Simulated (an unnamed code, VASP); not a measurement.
# One calculation of AgPdCl3, two programs

```
CELL_PARAMETERS angstrom
6.42203 0.00000 0.00000
-3.21102 5.56164 0.00000
0.00000 0.00000 6.72138
ATOMIC_POSITIONS crystal
Ag 0.00000 0.00000 0.50000
Ag 0.00000 0.00000 0.00000
Pd 0.33333 0.66667 0.75000
Pd 0.66667 0.33333 0.25000
Cl 0.17586 0.35171 0.25000
Cl 0.82414 0.17586 0.75000
Cl 0.82414 0.64829 0.75000
Cl 0.17586 0.82414 0.25000
Cl 0.64829 0.82414 0.25000
Cl 0.35171 0.17586 0.75000
```

Alike in both runs: functional PBE; k mesh 6 × 6 × 6; occupations gaussian, width 0.1 eV; no spin polarisation.

The unnamed code relaxed the structure, and its values are those at the end. VASP's run is a single point on that final structure, the one shown.

|  | VASP | unnamed code |
| --- | --- | --- |
| version | VASP 6.6.1 | unnamed code |
| potentials or method | VASP PAW PBE potentials, release 64 (Ag, Pd, Cl) | scalar-relativistic, plane waves, PAW |
| plane-wave cutoff (eV) | 520 | 420 |
| valence electrons in the cell | 84 | 116 |

The unnamed code gave:

```
gap on the k mesh at the Fermi level (eV) : none
pressure (GPa)                            : 0.0
rms of the force components (eV/Å)        : 0.000
```

Estimate VASP's values.

gap on the k mesh at the Fermi level (eV): none; pressure (GPa): -0.1; rms of the force components (eV/Å): 0.004.

A gap of «none» marks a metal or a gap that the smearing closes. VASP's potentials hold 84 valence electrons a cell and the unnamed code's 116, so a difference there can come from the potentials and not from the codes.

Time and hardware:

|  | unnamed code | VASP |
| --- | --- | --- |
| wall time | 282 s | not given |
| run on | 1 thread | 1 core |
| processor | Arm Neoverse V1 | virtual AMD Turin |
| launch command | `dft run input.yaml --threads 1 --pin off --max-ram 2560MiB --backend cpu --events-out ev --progress --plain --runs-dir out` | `mpirun -np 1 vasp_std > vasp.out` |

Each run was timed once on a shared host, so it is rough. The unnamed code's time covers its whole relaxation, of 8 steps. The unnamed code was a development build. These times show the scale of the cost.
